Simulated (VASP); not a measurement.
Input of a VASP 6.6.1 run:

Contents of INCAR:

```
SYSTEM = TiH2
PREC     = Accurate       ! precision mode
ENCUT    = 500            ! plane-wave cutoff, eV
EDIFF    = 1E-6           ! SCF threshold, eV
ISMEAR   = 0              ! smearing method
SIGMA    = 0.1            ! smearing width, eV
LREAL    = .False.        ! projectors in reciprocal space
LASPH    = .True.         ! aspherical terms in the spheres
NELM     = 120            ! most SCF steps
ALGO     = Normal         ! electronic algorithm
ISIF     = 2              ! what is computed and relaxed
LWAVE    = .False.        ! write WAVECAR
LCHARG   = .True.         ! write CHGCAR
GGA      = PE             ! functional
LELF     = .True.         ! ELF
LVHAR    = .True.       
NBANDS   = 14             ! bands
GGA_COMPAT= .False.
```

Contents of KPOINTS:

```
Automatic mesh
0
Gamma
  16 16 16
  0 0 0
```

POSCAR

```
TiH2
1.0
    2.9187088092      0.0000000000      0.0000000000
    0.0000000000      2.9187088092      0.0000000000
    0.0000000000      0.0000000000      2.7343041500
Ti H
1 2
Direct
    0.0000000000      0.0000000000      0.0000000000
    0.5000000000      0.0000000000      0.5000000000
    0.0000000000      0.5000000000      0.5000000000
```

Potentials or basis: VASP PAW PBE potentials, release 64 (Ti_sv, H).

Run with:

```bash
$ cat potpaw_PBE.64/Ti_sv/POTCAR potpaw_PBE.64/H/POTCAR > POTCAR
$ mpirun -np 1 vasp_std > vasp.out
```

Problem. Estimate the pressure.

Solution. -0.4 GPa.

Problem. Estimate the band gap on the k mesh.

Solution. Zero (bands 7 and 8 overlap by 1.72 eV).

Stress tensor (GPa, compression positive):
```
-0.39  0.00  0.00
 0.00 -0.39  0.00
 0.00  0.00 -0.28
```

The PBE single point behind this (3 atoms in its input) needed 87 s of wall time on one MPI rank of Intel Xeon 8481C. The host was shared with other jobs, which can slow a run.
